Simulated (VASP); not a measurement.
Crystal: Be.

```
Be
1.0
     2.21422    0.00000    0.00000
    -1.10711    1.91757    0.00000
     0.00000    0.00000    3.50000
Be
2
Direct
  0.33333 0.66667 0.25000
  0.66667 0.33333 0.75000
```

* Program: VASP 6.6.1
* Task: relaxation of cell and atoms
* Functional: PBE
* Potentials or basis: VASP PAW PBE potentials, release 64 (Be)
* Cutoff: 600 eV
* k mesh: 21 × 21 × 12
* Occupations: gaussian, width 0.1 eV
* Spin: no spin polarisation

At the start: pressure 8.7 GPa; volume 7.43 Å³/atom.

Task: How do energy, volume and symmetry change on relaxing?

Result: Over 7 steps the energy falls by 12.5 meV/atom and the volume is 7.92 Å³/atom (+6.5 %); space group P6_3/mmc (No. 194, to 0.1 Å) before and after.

Step by step:
```tsv
step	energy change (eV)	largest force (eV/Å)	pressure (GPa)	volume (Å³)
1	0.0000	0.0000	8.66	14.86
2	-0.0248	0.0000	0.70	15.74
3	-0.0249	0.0000	-0.03	15.83
4	-0.0249	0.0000	0.13	15.81
5	-0.0250	0.0000	0.13	15.82
6	-0.0250	0.0000	0.13	15.82
7	-0.0250	0.0000	0.01	15.83
```

Final structure:
```
Be
1.0
     2.26356    0.00000    0.00000
    -1.13178    1.96030    0.00000
     0.00000    0.00000    3.56822
Be
2
Direct
  0.33333 0.66667 0.25000
  0.66667 0.33333 0.75000
```

Run time: the PBE cell relaxation behind this (2 atoms in its input) took 40 s on one MPI rank of Intel Xeon Platinum 8559C (Emerald Rapids). Launch command: `mpirun -np 1 vasp_std > vasp.out`. The host was shared with other jobs.
